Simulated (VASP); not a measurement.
# GaH in VASP: further runs

Runs on GaH. Level: PBE. Tasks: single point, relaxation of cell and atoms.

Program: VASP 6.6.1. These are calculated values, not measurements. Logs are shortened: lines on timing, memory, paths and dates and some standing lists are left out, and cuts for length are marked.

## Step 1: The cell of the first run

The structure is monoclinic, space group P2_1/m (No. 11). Conventional cell: a = 3.094 Å, b = 3.438 Å, c = 4.622 Å, α = 90.00°, β = 105.28°, γ = 90.00°. Ga (site symmetry m) has 3 H at 1.88 to 2.02 Å within 2.5 Å. H (site symmetry m) has 3 Ga at 1.88 to 2.02 Å and 4 H at 2.37 to 2.58 Å within 2.6 Å.

The cell was generated, and may not be a known phase.

## Step 2: Single point, PBE

Contents of INCAR:

```
PREC = Accurate ; ENCUT = 520
EDIFF = 1E-6 ; ISMEAR = 0
SIGMA = 0.15 ; LREAL = F
LASPH = T ; NELM = 100
ALGO = Normal ; ISIF = 2
LWAVE = F ; LCHARG = F
GGA = PE ; NBANDS = 22
```

Contents of KPOINTS:

```
regular mesh
0
Gamma
  5 3 3
```

Contents of POSCAR:

```
GaH
1.0
    3.0804270489      0.0000000000     -0.2897803177
    0.0000000000      3.4378094372      0.0000000000
   -0.7952139510      0.0000000000      4.5526405408
Ga H
2 2
Direct
    0.6316946585      0.7500000000      0.2893539621
    0.3683053415      0.2500000000      0.7106460379
    1.2390624420      0.7500000000      0.9017626389
   -0.2390624420      0.2500000000      0.0982373611
```

Potentials or basis: VASP PAW PBE potentials, release 64 (Ga_d, H).

Command:

```sh
$ cat potpaw_PBE.64/Ga_d/POTCAR potpaw_PBE.64/H/POTCAR > POTCAR
$ mpirun -np 1 vasp_std > vasp.out
```

OUTCAR:

```text
PREC = Accurate
   ENCUT = 520
   EDIFF = 1E-6
   ISMEAR = 0
   LREAL = F
   LASPH = T
   NELM = 100
   ISIF = 2
   GGA = PE

 ion  position               nearest neighbor table
   1  0.632  0.750  0.289-   3 1.88   2 2.87   2 2.87
   2  0.368  0.250  0.711-   4 1.88   1 2.87   1 2.87
   3  0.239  0.750  0.902-   1 1.88
   4  0.761  0.250  0.098-   2 1.88

  LATTYP: Found a simple monoclinic cell.
 ALAT       =     3.0940270581
 B/A-ratio  =     1.1111116266
 C/A-ratio  =     1.4937067557
 COS(beta)  =    -0.2635705772

  Lattice vectors:

 A1 = (   3.0804270489,   0.0000000000,  -0.2897803177)
 A2 = (   0.0000000000,   3.4378094372,   0.0000000000)
 A3 = (  -0.7952139510,   0.0000000000,   4.5526405408)

Analysis of symmetry for initial positions (statically):
=====================================================================
 Subroutine PRICEL returns:
 Original cell was already a primitive cell.

 Routine SETGRP: Setting up the symmetry group for a
 simple monoclinic supercell.

 Subroutine GETGRP returns: Found  4 space group operations
 (whereof  2 operations were pure point group operations)
 out of a pool of  4 trial point group operations.

The static configuration has the point symmetry S_2 .
 The point group associated with its full space group is C_2h.

Analysis of symmetry for dynamics (positions and initial velocities):
=====================================================================
 Subroutine PRICEL returns:
 Original cell was already a primitive cell.

 Routine SETGRP: Setting up the symmetry group for a
 simple monoclinic supercell.

 Subroutine GETGRP returns: Found  4 space group operations
 (whereof  2 operations were pure point group operations)
 out of a pool of  4 trial point group operations.

The dynamic configuration has the point symmetry S_2 .
 The point group associated with its full space group is C_2h.

 Subroutine INISYM returns: Found  4 space group operations
 (whereof  2 operations are pure point group operations),
 and found     1 'primitive' translations

----------------------------------------------------------------------------------------

                                     Primitive cell

  volume of cell :      47.4199

  direct lattice vectors                    reciprocal lattice vectors
     3.080427049  0.000000000 -0.289780318     0.330053607  0.000000000  0.057650770
     0.000000000  3.437809437  0.000000000     0.000000000  0.290882906  0.000000000
    -0.795213951  0.000000000  4.552640541     0.021008256  0.000000000  0.223322278

  length of vectors
     3.094027058  3.437809437  4.621569119     0.335050735  0.290882906  0.224308241

  position of ions in fractional coordinates (direct lattice)
     0.631694659  0.750000000  0.289353962
     0.368305341  0.250000000  0.710646038
     0.239062442  0.750000000  0.901762639
     0.760937558  0.250000000  0.098237361

  ion indices of the primitive-cell ions
   primitive index   ion index
                 1           1
                 2           2
                 3           3
                 4           4

----------------------------------------------------------------------------------------

 KPOINTS: regular mesh

Automatic generation of k-mesh.
 Grid dimensions read from file:
 generate k-points for:    5    3    3

 Generating k-lattice:

  Cartesian coordinates                     Fractional coordinates (reciprocal lattice)
     0.066010721  0.000000000  0.011530154     0.200000000  0.000000000 -0.000000000
     0.000000000  0.096960969  0.000000000     0.000000000  0.333333333  0.000000000
     0.007002752  0.000000000  0.074440759     0.000000000  0.000000000  0.333333333

  Length of vectors
     0.067010147  0.096960969  0.074769414

  Shift w.r.t. Gamma in fractional coordinates (k-lattice)
     0.000000000  0.000000000  0.000000000

 Subroutine IBZKPT returns following result:
 ===========================================

 Found     16 irreducible k-points:

 Following reciprocal coordinates:
            Coordinates               Weight
  0.000000  0.000000  0.000000      1.000000
  0.200000  0.000000 -0.000000      2.000000
  0.400000  0.000000  0.000000      2.000000
  0.000000  0.333333  0.000000      2.000000
  0.200000  0.333333 -0.000000      4.000000
  0.400000  0.333333  0.000000      4.000000
[... 8 lines left out ...]
 -0.400000  0.333333  0.333333      4.000000
 -0.200000  0.333333  0.333333      4.000000
   k-points           NKPTS =     16   k-points in BZ     NKDIM =     16   number of bands    NBANDS=     22
   number of dos      NEDOS =    301   number of ions     NIONS =      4
   total plane-waves  NPLWV =  24192
   dimension x,y,z NGX =    24 NGY =   28 NGZ =   36
   dimension x,y,z NGXF=    48 NGYF=   56 NGZF=   72
   ions per type =               2   2
   NGX,Y,Z   is equivalent  to a cutoff of  12.90, 13.54, 12.95 a.u.
   NGXF,Y,Z  is equivalent  to a cutoff of  25.79, 27.08, 25.90 a.u.
 SYSTEM =  unknown system
   PREC   = accura    normal or accurate (medium, high low for compatibility)
   ISTART =      0    job   : 0-new  1-cont  2-samecut
   ICHARG =      2    charge: 1-file 2-atom 10-const
   ISPIN  =      1    spin polarized calculation?
   LNONCOLLINEAR =      F non collinear calculations
   LSORBIT =      F    spin-orbit coupling
   LASPH  =      T    aspherical Exc in radial PAW
   ENCUT  =  520.0 eV  38.22 Ry    6.18 a.u.   5.75  6.39  8.59*2*pi/ulx,y,z
   NELM   =    100;   NELMIN=  2; NELMDL= -5     # of ELM steps
   EDIFF  = 0.1E-05   stopping-criterion for ELM
   LREAL  =      F    real-space projection
   EDIFFG = 0.1E-04   stopping-criterion for IOM
   NSW    =      0    number of steps for IOM
   IBRION =     -1    ionic relax: 0-MD 1-quasi-New 2-CG
   NFREE  =      0    steps in history (QN), initial steepest desc. (CG)
   ISIF   =      2    stress and relaxation
   ISYM   =      2    0-nonsym 1-usesym 2-fastsym
   POTIM  = 0.5000    time-step for ionic-motion
   TEBEG  =    0.0;   TEEND  =   0.0 temperature during run
   PSTRESS=    0.0 pullay stress
   NELECT =      28.0000    total number of electrons
   NUPDOWN=      -1.0000    fix difference up-down
   EMIN   =  10.00;   EMAX   =-10.00  energy-range for DOS
   EFERMI =   0.00;   METHOD = LEGACY
   ISMEAR =     0;   SIGMA  =   0.15  broadening in eV -4-tet -1-fermi 0-gaus
   EFERMI_NEDOS =   21; number of points for ismear=-14 and -15
   IALGO  =     38    algorithm
   IMIX   =      4    mixing-type and parameters
     AMIX     =   0.40;   BMIX     =  1.00
     AMIX_MAG =   1.60;   BMIX_MAG =  1.00
  volume/ion in A,a.u.               =      11.85        80.00
  Fermi-wavevector in a.u.,A,eV,Ry     =   1.373432  2.595411 25.664894  1.886317
  Thomas-Fermi vector in A             =   2.498950
   LORBIT       =      0    0 simple, 1 ext, 2 COOP (PROOUT), +10 PAW based schemes
   GGA     = PE    functional components
   LHFCALC =     F    Hartree Fock is set to
   AEXX    =    0.0000 exact exchange contribution
   IVDW    =     0    specifies the selected vdW correction
   LEPSILON=     F    determine dielectric tensor
   LRPA    =     F    only Hartree local field effects (RPA)
 non-spin polarized calculation
 Gauss-broadening in eV      SIGMA  =   0.15
  energy-cutoff  :      520.00
  volume of cell :       47.42
 maximum number of plane-waves:      1285
   NGX = 11   NGY = 13   NGZ = 17

 number of electron      27.9999982 magnetization

 Free energy of the ion-electron system (eV)
  ---------------------------------------------------
  ext. energy  EPLUGINS =         0.00000000
  ---------------------------------------------------
  free energy    TOTEN  =       -11.52103473 eV

  energy without entropy =      -11.52101788  energy(sigma->0) =      -11.52102631

 E-fermi :   4.3434     XC(G=0): -10.4974

 val. band max:        3.9928871831   @ k =   0.0000   0.0000   0.0000
 cond. band min:       4.7238007143   @ k =   0.4000   0.0000   0.3333
 fundamental gap:      0.7309135312
 Fermi energy:         4.3433663069

 k-point     1 :       0.0000    0.0000    0.0000
  band No.  band energies     occupation
      1     -10.6773      2.00000
      2     -10.6191      2.00000
      3     -10.5943      2.00000
      4     -10.5823      2.00000
      5     -10.4826      2.00000
      6     -10.4699      2.00000
[... 14 lines left out ...]
     21      14.1043      0.00000
     22      14.1283      0.00000

 k-point     2 :       0.2000    0.0000   -0.0000
  band No.  band energies     occupation
      1     -10.6536      2.00000
      2     -10.6174      2.00000
      3     -10.5647      2.00000
      4     -10.5305      2.00000
      5     -10.4949      2.00000
      6     -10.4940      2.00000
[... 14 lines left out ...]
     21      16.1648      0.00000
     22      16.7629      0.00000

 k-point     3 :       0.4000    0.0000    0.0000
  band No.  band energies     occupation
      1     -10.6217      2.00000
      2     -10.6127      2.00000
      3     -10.5634      2.00000
      4     -10.5419      2.00000
      5     -10.5353      2.00000
      6     -10.4738      2.00000
[... 14 lines left out ...]
     21      14.1805      0.00000
     22      16.1056      0.00000

 k-point     4 :       0.0000    0.3333    0.0000
  band No.  band energies     occupation
      1     -10.6517      2.00000
      2     -10.5940      2.00000
      3     -10.5847      2.00000
      4     -10.5411      2.00000
      5     -10.5369      2.00000
      6     -10.4858      2.00000
[... 14 lines left out ...]
     21      15.8694      0.00000
     22      15.9397      0.00000

 k-point     5 :       0.2000    0.3333   -0.0000
  band No.  band energies     occupation
      1     -10.6525      2.00000
      2     -10.5852      2.00000
      3     -10.5506      2.00000
      4     -10.5416      2.00000
      5     -10.5305      2.00000
      6     -10.4875      2.00000
[... 14 lines left out ...]
     21      16.3496      0.00000
     22      18.7397      0.00000

 k-point     6 :       0.4000    0.3333    0.0000
  band No.  band energies     occupation
      1     -10.6713      2.00000
      2     -10.5937      2.00000
      3     -10.5743      2.00000
      4     -10.5457      2.00000
      5     -10.5063      2.00000
      6     -10.4572      2.00000
[... 14 lines left out ...]
     21      13.9327      0.00000
     22      16.8953      0.00000

 k-point     7 :       0.0000    0.0000    0.3333
  band No.  band energies     occupation
      1     -10.6628      2.00000
      2     -10.6142      2.00000
      3     -10.5671      2.00000
      4     -10.5470      2.00000
      5     -10.4988      2.00000
      6     -10.4756      2.00000
[... 124 lines left out ...]
      6     -10.4904      2.00000
[... 14 lines left out ...]
     21      15.5864      0.00000
     22      17.1559      0.00000

 k-point    13 :       0.2000    0.3333    0.3333
  band No.  band energies     occupation
      1     -10.6204      2.00000
      2     -10.5769      2.00000
      3     -10.5557      2.00000
      4     -10.5245      2.00000
      5     -10.5161      2.00000
      6     -10.4784      2.00000
[... 14 lines left out ...]
     21      15.7946      0.00000
     22      16.7664      0.00000

 k-point    14 :       0.4000    0.3333    0.3333
  band No.  band energies     occupation
      1     -10.6466      2.00000
      2     -10.5955      2.00000
      3     -10.5818      2.00000
      4     -10.5496      2.00000
      5     -10.5074      2.00000
      6     -10.4641      2.00000
[... 14 lines left out ...]
     21      14.8381      0.00000
     22      16.9005      0.00000

 k-point    15 :      -0.4000    0.3333    0.3333
  band No.  band energies     occupation
      1     -10.6540      2.00000
      2     -10.6152      2.00000
      3     -10.5899      2.00000
      4     -10.5320      2.00000
      5     -10.5155      2.00000
      6     -10.4615      2.00000
[... 14 lines left out ...]
     21      16.3554      0.00000
     22      17.7848      0.00000

 k-point    16 :      -0.2000    0.3333    0.3333
  band No.  band energies     occupation
      1     -10.6272      2.00000
      2     -10.6098      2.00000
      3     -10.5532      2.00000
      4     -10.5274      2.00000
      5     -10.5168      2.00000
      6     -10.4817      2.00000
[... 14 lines left out ...]
     21      16.5542      0.00000
     22      17.9121      0.00000

------------------------ aborting loop because EDIFF is reached ----------------------------------------

  FORCE on cell =-STRESS in cart. coord.  units (eV):
  Direction    XX          YY          ZZ          XY          YZ          ZX
  --------------------------------------------------------------------------------------
  -------------------------------------------------------------------------------------
  Total        0.0206491      0.1690280     -0.0232617      0.0000000      0.0000000      0.0814930
  in kB        0.6976704      5.7109541     -0.7859446      0.0000000      0.0000000      2.7534073
  external PRESSURE =       1.8742266 kB  Pullay stress =       0.0000000 kB

 VOLUME and BASIS-vectors are now :
 -----------------------------------------------------------------------------
  energy-cutoff  :      520.00
  volume of cell :       47.42
      direct lattice vectors                 reciprocal lattice vectors
     3.080427049  0.000000000 -0.289780318     0.330053607  0.000000000  0.057650770
     0.000000000  3.437809437  0.000000000     0.000000000  0.290882906  0.000000000
    -0.795213951  0.000000000  4.552640541     0.021008256  0.000000000  0.223322278

 POSITION                                       TOTAL-FORCE (eV/Angst)
 -----------------------------------------------------------------------------------
      1.71579      2.57836      1.13427        -0.008023     -0.000000     -0.008685
      0.56942      0.85945      3.12859         0.008023      0.000000      0.008685
      0.01932      2.57836      4.03613         0.012671     -0.000000     -0.010537
      2.26589      0.85945      0.22673        -0.012671     -0.000000      0.010537
 -----------------------------------------------------------------------------------
    total drift:                               -0.000000     -0.000000      0.000000

  FREE ENERGIE OF THE ION-ELECTRON SYSTEM (eV)
  ---------------------------------------------------
  free  energy   TOTEN  =       -11.5210347318 eV

  energy  without entropy=      -11.5210178812  energy(sigma->0) =      -11.52102631
```

Run time: 22 s. Hardware: 1 thread of Intel Xeon 8259CL, shared host; peak memory 0.16 GiB.

What came out:

```yaml
Free_energy: -11.5210 eV
Pressure: 0.2 GPa
Largest_force: 0.016 eV/Å
Band_gap_on_the_k_mesh: zero (bands 14 and 15 overlap by 3.32 eV)
```

Forces on the atoms (eV/Å):
```
Ga  -0.008  0.000 -0.009
Ga   0.008  0.000  0.009
H    0.013  0.000 -0.011
H   -0.013  0.000  0.011
```

Levels at points of the mesh, in eV from the Fermi level:
| k point | band 11 | band 12 | band 13 | band 14 | band 15 | band 16 | band 17 | band 18 |
| --- | --- | --- | --- | --- | --- | --- | --- | --- |
| (0.00, 0.00, 0.00) | -11.34 | -4.00 | -3.55 | -0.35 | 1.76 | 5.88 | 6.26 | 8.40 |

Caveat: the k points lie up to 0.61 Å⁻¹ apart, too coarse for converged energies and pressures of a metal.

(Part 1 of 2 ends here.)

The gap in the log of VASP goes by the Fermi energy; the results here count the filled bands.